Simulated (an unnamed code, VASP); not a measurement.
## Two plane-wave programs on Mg2TeBr2

```
Mg Te Br
1.0
     4.80325    0.00000    0.00000
     0.00000    4.80325    0.00000
     0.00000    0.00000    6.51547
Mg Te Br
2 1 2
Direct
  0.00000 0.50000 0.50000
  0.50000 0.00000 0.50000
  0.00000 0.00000 0.00000
  0.50000 0.50000 0.24000
  0.50000 0.50000 0.76000
```

Alike in both runs: task relaxation of cell and atoms; functional PBE; k mesh 4 × 4 × 4; occupations gaussian, width 0.1 eV; no spin polarisation.

|  | VASP | unnamed code |
| --- | --- | --- |
| version | VASP 6.6.1 | unnamed code |
| potentials or method | VASP PAW PBE potentials, release 64 (Mg, Te, Br) | scalar-relativistic, plane waves, PAW |
| plane-wave cutoff (eV) | 600 | 420 |
| valence electrons in the cell | 24 | 50 |

```tsv
	VASP	unnamed code	unnamed code less VASP
gap on the k mesh at the Fermi level, each at its own relaxed structure (eV)	none	none	-
relaxed volume (Å³/atom)	27.67	27.61	-0.053
relaxed length of the cell vector where the two differ most in proportion (Å)	6.369	6.365	-0.0041
```

A gap of «none» marks a metal or a gap that the smearing closes. VASP's potentials hold 24 valence electrons a cell and the unnamed code's 50, so a difference there can come from the potentials and not from the codes.

Neither program's run includes spin-orbit coupling.

Cost of the runs:

|  | VASP | unnamed code |
| --- | --- | --- |
| wall time | not given | 8.2 s |
| run on | 1 core | 1 thread |
| processor | Intel Xeon 6975P-C (Granite Rapids) | AMD EPYC 9R45 (Zen 5) |
| launch command | `mpirun -np 1 vasp_std > vasp.out` | `dft run input.yaml --threads 1 --pin off --max-ram 2048MiB --backend cpu --events-out ev --progress --plain --runs-dir out` |

Each time is that of a single run on a host shared with other jobs, which can slow it. The unnamed code's time covers its whole relaxation, of 6 steps. The unnamed code was a development build.
